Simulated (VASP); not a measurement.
A run of VASP 6.6.1 is set up as follows.

The input POSCAR:

```
ZnS
1.0
    0.0000000000      2.6294503188      2.6294503188
    2.6294503188      0.0000000000      2.6294503188
    2.6294503188      2.6294503188      0.0000000000
Zn S
1 1
Direct
    0.2500000000      0.2500000000      0.2500000000
    0.0000000000      0.0000000000      0.0000000000
```

INCAR.step1

```
ALGO = Normal
EDIFF = 1E-5
ENCUT = 550
GGA = PE
GGA_COMPAT = F
ISMEAR = 0
LASPH = T
LCHARG = F
LREAL = F
LWAVE = T
NBANDS = 16
NELM = 120
PREC = Accurate
SIGMA = 0.02
```

INCAR.step2

```
ALGO = Normal
BPARAM = 11.95
CPARAM = 0.0093
EDIFF = 1E-6
ENCUT = 550
GGA_COMPAT = F
ISIF = 2
ISMEAR = 0
ISTART = 1
IVDW_NL = 2
LASPH = T
LCHARG = F
LMIXTAU = T
LREAL = F
LUSE_VDW = T
LWAVE = F
METAGGA = R2SCAN
NBANDS = 16
NELM = 120
PREC = Accurate
SIGMA = 0.02
```

KPOINTS

```
k-points
0
Gamma
  8 8 8
```

Potentials or basis: VASP PAW PBE potentials, release 64 (Zn, S).

Run with:

```bash
$ cat potpaw_PBE.64/Zn/POTCAR potpaw_PBE.64/S/POTCAR > POTCAR
$ cp INCAR.step1 INCAR
$ mpirun -np 1 vasp_std > vasp.out
$ cp INCAR.step2 INCAR
$ mpirun -np 1 vasp_std > vasp.out
```

What does it give for the pressure?

5.8 GPa.

Estimate the band gap on the k mesh.

3.01 eV.

Caveat: the cell stands under pressure; the PAW data sets were made with another functional, which shifts forces and pressure a little. r2SCAN opens gaps a little over a GGA but as a rule still falls short of measured ones.

Cost: the VASP run behind this (2 atoms in its input) needed 96 s on one MPI rank of Intel Xeon 8481C. The host was shared, so the time is rough.
